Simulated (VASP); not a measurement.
# MgCdO (Pmm2) in VASP: single point with PBE

Aim: the single point of MgCdO with PBE.

Program: VASP 6.6.1. These are calculated values, not measurements. Logs are shortened: lines on timing, memory, paths and dates and some standing lists are left out, and cuts for length are marked.

## Step 1: The cell of the first run

The structure is orthorhombic, space group Pmm2 (No. 25). The conventional cell has a = 3.169 Å, b = 3.408 Å, c = 4.846 Å, α = 90.00°, β = 90.00°, γ = 90.00°. Mg (site symmetry mm2) has 2 O at 1.93 Å within 2.6 Å. Within 3.2 Å of Cd (site symmetry mm2) lie 2 O at 2.33 Å and 2 Cd at 3.17 Å and 4 Mg at 3.18 Å. O (site symmetry mm2) has 2 Mg at 1.93 Å and 2 Cd at 2.33 Å within 2.6 Å.

## Step 2: Single point, PBE

File INCAR:

```
SYSTEM = MgCdO
PREC = Accurate
ENCUT = 750
EDIFF = 1E-6
ISMEAR = 0
SIGMA = 0.1
LREAL = .FALSE.
LASPH = .TRUE.
NELM = 120
ALGO = Normal
ISIF = 2
LWAVE = .FALSE.
LCHARG = .FALSE.
GGA = PE
NBANDS = 25
GGA_COMPAT = .FALSE.
```

File KPOINTS:

```
Automatic mesh
0
G
  6 6 4
  0 0 0
```

File POSCAR:

```
MgCdO
1.0
    3.1690169865      0.0000000000      0.0000000000
    0.0000000000      3.4077686340      0.0000000000
    0.0000000000      0.0000000000      4.8459043995
Mg Cd O
1 1 1
Direct
    0.0000000000      0.5000000000      0.4069238509
    0.5000000000      0.0000000000      0.9597992977
    0.5000000000      0.5000000000      0.6332768514
```

Potentials or basis: VASP PAW PBE potentials, release 64 (Mg_sv, Cd_sv_GW, O).

On the command line:

```sh
> cat potpaw_PBE.64/Mg_sv/POTCAR potpaw_PBE.64/Cd_sv_GW/POTCAR potpaw_PBE.64/O/POTCAR > POTCAR
> mpirun -np 1 vasp_std > vasp.out
```

OUTCAR:

```text
SYSTEM = MgCdO
   PREC = Accurate
   ENCUT = 750
   EDIFF = 1E-6
   ISMEAR = 0
   LREAL = .FALSE.
   LASPH = .TRUE.
   NELM = 120
   ISIF = 2
   GGA = PE

 ion  position               nearest neighbor table
   1  0.000  0.500  0.407-   3 1.93   3 1.93
   2  0.500  0.000  0.960-
   3  0.500  0.500  0.633-   1 1.93   1 1.93

  LATTYP: Found a simple orthorhombic cell.
 ALAT       =     3.1690169865
 B/A-ratio  =     1.0753393398
 C/A-ratio  =     1.5291506546

  Lattice vectors:

 A1 = (   3.1690169865,   0.0000000000,   0.0000000000)
 A2 = (   0.0000000000,   3.4077686340,   0.0000000000)
 A3 = (   0.0000000000,   0.0000000000,   4.8459043995)

Analysis of symmetry for initial positions (statically):
=====================================================================
 Subroutine PRICEL returns:
 Original cell was already a primitive cell.

 Routine SETGRP: Setting up the symmetry group for a
 simple orthorhombic supercell.

 Subroutine GETGRP returns: Found  4 space group operations
 (whereof  4 operations were pure point group operations)
 out of a pool of  8 trial point group operations.

The static configuration has the point symmetry C_2v.

Analysis of symmetry for dynamics (positions and initial velocities):
=====================================================================
 Subroutine PRICEL returns:
 Original cell was already a primitive cell.

 Routine SETGRP: Setting up the symmetry group for a
 simple orthorhombic supercell.

 Subroutine GETGRP returns: Found  4 space group operations
 (whereof  4 operations were pure point group operations)
 out of a pool of  8 trial point group operations.

The dynamic configuration has the point symmetry C_2v.

 Subroutine INISYM returns: Found  4 space group operations
 (whereof  4 operations are pure point group operations),
 and found     1 'primitive' translations

----------------------------------------------------------------------------------------

                                     Primitive cell

  volume of cell :      52.3323

  direct lattice vectors                    reciprocal lattice vectors
     3.169016986  0.000000000  0.000000000     0.315555267  0.000000000  0.000000000
     0.000000000  3.407768634  0.000000000     0.000000000  0.293447152  0.000000000
     0.000000000  0.000000000  4.845904400     0.000000000  0.000000000  0.206359828

  length of vectors
     3.169016986  3.407768634  4.845904400     0.315555267  0.293447152  0.206359828

  position of ions in fractional coordinates (direct lattice)
     0.000000000  0.500000000  0.406923851
     0.500000000  0.000000000  0.959799298
     0.500000000  0.500000000  0.633276851

  ion indices of the primitive-cell ions
   primitive index   ion index
                 1           1
                 2           2
                 3           3

----------------------------------------------------------------------------------------

 KPOINTS: Automatic mesh

Automatic generation of k-mesh.
 Grid dimensions read from file:
 generate k-points for:    6    6    4

 Generating k-lattice:

  Cartesian coordinates                     Fractional coordinates (reciprocal lattice)
     0.052592544  0.000000000  0.000000000     0.166666667  0.000000000  0.000000000
     0.000000000  0.048907859  0.000000000     0.000000000  0.166666667  0.000000000
     0.000000000  0.000000000  0.051589957     0.000000000  0.000000000  0.250000000

  Length of vectors
     0.052592544  0.048907859  0.051589957

  Shift w.r.t. Gamma in fractional coordinates (k-lattice)
     0.000000000  0.000000000  0.000000000

 Subroutine IBZKPT returns following result:
 ===========================================

 Found     48 irreducible k-points:

 Following reciprocal coordinates:
            Coordinates               Weight
  0.000000  0.000000  0.000000      1.000000
  0.166667  0.000000  0.000000      2.000000
  0.333333  0.000000  0.000000      2.000000
  0.500000  0.000000  0.000000      1.000000
  0.000000  0.166667  0.000000      2.000000
  0.166667  0.166667  0.000000      4.000000
[... 16 lines left out ...]
  0.333333  0.166667  0.250000      8.000000
  0.500000  0.166667  0.250000      4.000000
 [... further k-points ...]
   k-points           NKPTS =     48   k-points in BZ     NKDIM =     48   number of bands    NBANDS=     25
   number of dos      NEDOS =    301   number of ions     NIONS =      3
   total plane-waves  NPLWV =  40320
   dimension x,y,z NGX =    28 NGY =   30 NGZ =   48
   dimension x,y,z NGXF=    56 NGYF=   60 NGZF=   96
   ions per type =               1   1   1
   NGX,Y,Z   is equivalent  to a cutoff of  14.69, 14.64, 16.47 a.u.
   NGXF,Y,Z  is equivalent  to a cutoff of  29.38, 29.27, 32.93 a.u.
 SYSTEM =  MgCdO
   PREC   = accura    normal or accurate (medium, high low for compatibility)
   ISTART =      0    job   : 0-new  1-cont  2-samecut
   ICHARG =      2    charge: 1-file 2-atom 10-const
   ISPIN  =      1    spin polarized calculation?
   LNONCOLLINEAR =      F non collinear calculations
   LSORBIT =      F    spin-orbit coupling
   LASPH  =      T    aspherical Exc in radial PAW
   ENCUT  =  750.0 eV  55.12 Ry    7.42 a.u.   7.08  7.61 10.82*2*pi/ulx,y,z
   NELM   =    120;   NELMIN=  2; NELMDL= -5     # of ELM steps
   EDIFF  = 0.1E-05   stopping-criterion for ELM
   LREAL  =      F    real-space projection
   EDIFFG = 0.1E-04   stopping-criterion for IOM
   NSW    =      0    number of steps for IOM
   IBRION =     -1    ionic relax: 0-MD 1-quasi-New 2-CG
   NFREE  =      0    steps in history (QN), initial steepest desc. (CG)
   ISIF   =      2    stress and relaxation
   ISYM   =      2    0-nonsym 1-usesym 2-fastsym
   POTIM  = 0.5000    time-step for ionic-motion
   TEBEG  =    0.0;   TEEND  =   0.0 temperature during run
   PSTRESS=    0.0 pullay stress
   NELECT =      36.0000    total number of electrons
   NUPDOWN=      -1.0000    fix difference up-down
   EMIN   =  10.00;   EMAX   =-10.00  energy-range for DOS
   EFERMI =   0.00;   METHOD = LEGACY
   ISMEAR =     0;   SIGMA  =   0.10  broadening in eV -4-tet -1-fermi 0-gaus
   EFERMI_NEDOS =   21; number of points for ismear=-14 and -15
   IALGO  =     38    algorithm
   IMIX   =      4    mixing-type and parameters
     AMIX     =   0.40;   BMIX     =  1.00
     AMIX_MAG =   1.60;   BMIX_MAG =  1.00
  volume/ion in A,a.u.               =      17.44       117.72
  Fermi-wavevector in a.u.,A,eV,Ry     =   1.445171  2.730977 28.416019  2.088518
  Thomas-Fermi vector in A             =   2.563383
   LORBIT       =      0    0 simple, 1 ext, 2 COOP (PROOUT), +10 PAW based schemes
   GGA     = PE    functional components
   LHFCALC =     F    Hartree Fock is set to
   AEXX    =    0.0000 exact exchange contribution
   IVDW    =     0    specifies the selected vdW correction
   LEPSILON=     F    determine dielectric tensor
   LRPA    =     F    only Hartree local field effects (RPA)
 non-spin polarized calculation
 Gauss-broadening in eV      SIGMA  =   0.10
  energy-cutoff  :      750.00
  volume of cell :       52.33
 maximum number of plane-waves:      2472
   NGX = 15   NGY = 15   NGZ = 21

 number of electron      35.9999988 magnetization

 Free energy of the ion-electron system (eV)
  ---------------------------------------------------
  ext. energy  EPLUGINS =         0.00000000
  ---------------------------------------------------
  free energy    TOTEN  =       -10.75736796 eV

  energy without entropy =      -10.75437196  energy(sigma->0) =      -10.75586996

 E-fermi :   3.7631     XC(G=0):  -9.9484

 val. band max:        3.7542337979   @ k =   0.5000   0.3333   0.0000
 cond. band min:       3.7759745686   @ k =   0.5000   0.1667   0.2500
 fundamental gap:      0.0217407707
 Fermi energy:         3.7631494544

 k-point     1 :       0.0000    0.0000    0.0000
  band No.  band energies     occupation
      1     -98.6099      2.00000
      2     -71.4675      2.00000
      3     -59.6914      2.00000
      4     -59.6372      2.00000
      5     -59.6341      2.00000
      6     -38.3030      2.00000
[... 17 lines left out ...]
     24      14.2476      0.00000
     25      16.0167      0.00000

 k-point     2 :       0.1667    0.0000    0.0000
  band No.  band energies     occupation
      1     -98.6098      2.00000
      2     -71.4673      2.00000
      3     -59.6953      2.00000
      4     -59.6370      2.00000
      5     -59.6338      2.00000
      6     -38.3028      2.00000
[... 17 lines left out ...]
     24      15.5557      0.00000
     25      16.3439      0.00000

 k-point     3 :       0.3333    0.0000    0.0000
  band No.  band energies     occupation
      1     -98.6094      2.00000
      2     -71.4667      2.00000
      3     -59.7032      2.00000
      4     -59.6364      2.00000
      5     -59.6333      2.00000
      6     -38.3020      2.00000
[... 17 lines left out ...]
     24      14.2387      0.00000
     25      14.9264      0.00000

 k-point     4 :       0.5000    0.0000    0.0000
  band No.  band energies     occupation
      1     -98.6092      2.00000
      2     -71.4664      2.00000
      3     -59.7071      2.00000
      4     -59.6361      2.00000
      5     -59.6330      2.00000
      6     -38.3015      2.00000
[... 17 lines left out ...]
     24      14.1973      0.00000
     25      15.3346      0.00000
[... 477 lines left out ...]
 k-point    22 :       0.1667    0.1667    0.2500
  band No.  band energies     occupation
      1     -98.6097      2.00000
      2     -71.4672      2.00000
      3     -59.6952      2.00000
      4     -59.6369      2.00000
      5     -59.6352      2.00000
      6     -38.3047      2.00000
[... 17 lines left out ...]
     24      14.2874      0.00000
     25      16.4304      0.00000

 k-point    23 :       0.3333    0.1667    0.2500
  band No.  band energies     occupation
      1     -98.6093      2.00000
      2     -71.4666      2.00000
      3     -59.7031      2.00000
      4     -59.6363      2.00000
      5     -59.6347      2.00000
      6     -38.3038      2.00000
[... 17 lines left out ...]
     24      14.0729      0.00000
     25      14.9094      0.00000

 k-point    24 :       0.5000    0.1667    0.2500
  band No.  band energies     occupation
      1     -98.6092      2.00000
      2     -71.4663      2.00000
      3     -59.7070      2.00000
      4     -59.6360      2.00000
      5     -59.6344      2.00000
      6     -38.3033      2.00000
[... 17 lines left out ...]
     24      13.7063      0.00000
     25      15.3438      0.00000

 [... further k-points ...]
[... 5 lines left out ...]
  --------------------------------------------------------------------------------------
  -------------------------------------------------------------------------------------
  Total        0.0164622     -0.2137468     -0.0285686      0.0000000      0.0000000      0.0000000
  in kB        0.5039991     -6.5439605     -0.8746425      0.0000000      0.0000000      0.0000000
  external PRESSURE =      -2.3048680 kB  Pullay stress =       0.0000000 kB

 VOLUME and BASIS-vectors are now :
 -----------------------------------------------------------------------------
  energy-cutoff  :      750.00
  volume of cell :       52.33
      direct lattice vectors                 reciprocal lattice vectors
     3.169016986  0.000000000  0.000000000     0.315555267  0.000000000  0.000000000
     0.000000000  3.407768634  0.000000000     0.000000000  0.293447152  0.000000000
     0.000000000  0.000000000  4.845904400     0.000000000  0.000000000  0.206359828

 POSITION                                       TOTAL-FORCE (eV/Angst)
 -----------------------------------------------------------------------------------
      0.00000      1.70388      1.97191         0.000000      0.000000     -0.037904
      1.58451      0.00000      4.65110         0.000000      0.000000      0.011415
      1.58451      1.70388      3.06880         0.000000      0.000000      0.026489
 -----------------------------------------------------------------------------------
    total drift:                                0.000000     -0.000000      0.002242

  FREE ENERGIE OF THE ION-ELECTRON SYSTEM (eV)
  ---------------------------------------------------
  free  energy   TOTEN  =       -10.7573679569 eV

  energy  without entropy=      -10.7543719562  energy(sigma->0) =      -10.75586996
```

It took 92 s on 1 thread of AMD EPYC 7R43 (Zen 3), shared host; peak memory 0.25 GiB.

What came out:

| Item | Value |
| --- | --- |
| Free energy | -10.7574 eV |
| Pressure | -0.2 GPa |
| Largest force | 0.038 eV/Å |
| Band gap on the k mesh | zero (bands 18 and 19 overlap by 1.86 eV) |

Forces on the atoms (eV/Å):
```
Mg   0.000  0.000 -0.038
Cd   0.000  0.000  0.011
O    0.000  0.000  0.026
```

Levels at points of the mesh, in eV from the Fermi level:
| k point | band 15 | band 16 | band 17 | band 18 | band 19 | band 20 | band 21 | band 22 |
| --- | --- | --- | --- | --- | --- | --- | --- | --- |
| (0.00, 0.00, 0.00) | -5.32 | -4.24 | -2.88 | -2.58 | 3.00 | 4.19 | 7.66 | 9.30 |
| (0.50, 0.00, 0.00) | -5.20 | -3.61 | -2.32 | -1.29 | -0.37 | 4.50 | 7.18 | 7.31 |
| (0.00, 0.50, 0.00) | -5.43 | -3.58 | -2.71 | -0.85 | -0.67 | 3.51 | 6.41 | 8.02 |
| (0.50, 0.50, 0.00) | -4.20 | -3.97 | -3.13 | 0.15 | 2.52 | 2.57 | 3.99 | 6.38 |
| (0.00, 0.00, 0.50) | -6.48 | -2.85 | -2.43 | -1.64 | -0.32 | 7.05 | 8.12 | 9.08 |
| (0.50, 0.00, 0.50) | -4.73 | -4.23 | -2.20 | -1.15 | 0.56 | 3.93 | 4.15 | 10.47 |
| (0.00, 0.50, 0.50) | -5.09 | -4.64 | -2.72 | -2.35 | 1.33 | 3.72 | 5.29 | 10.41 |
| (0.50, 0.50, 0.50) | -4.23 | -3.98 | -3.75 | 1.18 | 1.60 | 3.09 | 3.66 | 4.25 |
